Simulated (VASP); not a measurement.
Input of a VASP 6.6.1 run:

Contents of INCAR:

```
SYSTEM = La2Ta
  ALGO = Fast
  EDIFF = 1E-7
  ENCUT = 520
  GGA = PE
  ISIF = 2
  ISMEAR = 0
  LASPH = .TRUE.
  LCHARG = .TRUE.
  LELF = .TRUE.
  LREAL = .FALSE.
  LVHAR = .TRUE.
  LWAVE = .FALSE.
  NBANDS = 42
  NELM = 100
  PREC = Accurate
  SIGMA = 0.2
```

KPOINTS

```
k-points
0
G
  6 4 4
  0 0 0
```

File POSCAR:

```
La2Ta
1.0
    0.0000000000      0.0000000000     -3.3979029117
    2.6781230841     -4.6386452506      0.0000000000
   -8.0343692523     -4.6386452506      0.0000000000
La Ta
4 2
Direct
    0.5000000000      1.0000000000      1.0000000000
    0.5000000000      0.5000000000      0.5000000000
    0.0000000000      0.5000000000      0.8333333333
    0.0000000000      0.0000000000      0.3333333333
    0.5000000000      0.0000000000      0.6666666667
    0.5000000000      0.5000000000      0.1666666667
```

Potentials or basis: VASP PAW PBE potentials, release 64 (La, Ta_pv).

Launch:

```bash
$ cat potpaw_PBE.64/La/POTCAR potpaw_PBE.64/Ta_pv/POTCAR > POTCAR
$ mpirun -np 1 vasp_std > vasp.out
```

Task: What does it give for the largest force?

Result: 0.051 eV/Å.

Task: Estimate the pressure.

Result: 0.2 GPa.

Task: Predict the band gap on the k mesh.

Result: Zero (bands 33 and 34 overlap by 0.98 eV).

Forces in eV/Å, atoms in the order of the input:
```
La   0.014  0.008  0.000
La   0.014  0.008  0.000
La   0.030  0.017  0.000
La   0.030  0.017  0.000
Ta  -0.044 -0.025  0.000
Ta  -0.044 -0.025  0.000
```

Caveat: spin-orbit coupling is left out, which moves the levels of the heavy elements.

Run time: the PBE single point behind this (6 atoms in its input) needed 15 min on one MPI rank of Intel Xeon Platinum 8488C (Sapphire Rapids). The host was shared with other jobs.
